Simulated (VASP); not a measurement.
Set up this calculation in VASP 6.6.1, as the native input.

- Task: single point
- Functional: r2SCAN
- Potentials or basis: VASP PAW PBE potentials, release 64 (Zn, S)
- Cutoff: 550 eV
- k mesh: 10 × 10 × 10
- Occupations: gaussian, width 0.02 eV
- Spin: no spin polarisation
- Dipole correction: no
- Further INCAR settings: ALGO = Normal; EDIFF = 1e-06; NBANDS = 16

Crystal: ZnS.

```xyz
2
Lattice="0.0000 2.6784 2.6784 2.6784 0.0000 2.6784 2.6784 2.6784 0.0000" Properties=species:S:1:pos:R:3 pbc="T T T"
Zn    0.0000    0.0000    0.0000
S     1.3392    1.3392    1.3392
```

These files were run (other wordings do the same):

POSCAR

```
ZnS
1.0
    0.0000000000      2.6783892779      2.6783892779
    2.6783892779      0.0000000000      2.6783892779
    2.6783892779      2.6783892779      0.0000000000
Zn S
1 1
Direct
    0.0000000000      0.0000000000      0.0000000000
    0.2500000000      0.2500000000      0.2500000000
```

INCAR.step1

```
PREC = Accurate ; ENCUT = 550
ISMEAR = 0 ; SIGMA = 0.02
LREAL = F ; LASPH = T
NELM = 120 ; NBANDS = 16
GGA = PE ; ALGO = Normal
EDIFF = 1E-5 ; LWAVE = T
LCHARG = F ; GGA_COMPAT = F
```

INCAR.step2

```
PREC = Accurate ; ENCUT = 550
EDIFF = 1E-6 ; ISMEAR = 0
SIGMA = 0.02 ; LREAL = F
LASPH = T ; NELM = 120
ALGO = Normal ; ISIF = 2
LWAVE = F ; LCHARG = F
METAGGA = R2SCAN ; LMIXTAU = T
NBANDS = 16 ; ISTART = 1
GGA_COMPAT = F
```

KPOINTS

```
regular mesh
0
Gamma
  10 10 10
```

Potentials or basis: VASP PAW PBE potentials, release 64 (Zn, S).

The run is started by

```sh
$ cat potpaw_PBE.64/Zn/POTCAR potpaw_PBE.64/S/POTCAR > POTCAR
$ cp INCAR.step1 INCAR
$ mpirun -np 1 vasp_std > vasp.out
$ cp INCAR.step2 INCAR
$ mpirun -np 1 vasp_std > vasp.out
```

Results of the run:

```
Pressure               : 1.5 GPa
Band gap on the k mesh : 2.80 eV
```

Caveat: the PAW data sets were made with another functional, which shifts forces and pressure a little.

Wall time 3 min on 1 thread of Intel(R) Xeon(R) Processor (Emerald Rapids), with other jobs on the host, peak memory 0.18 GiB.
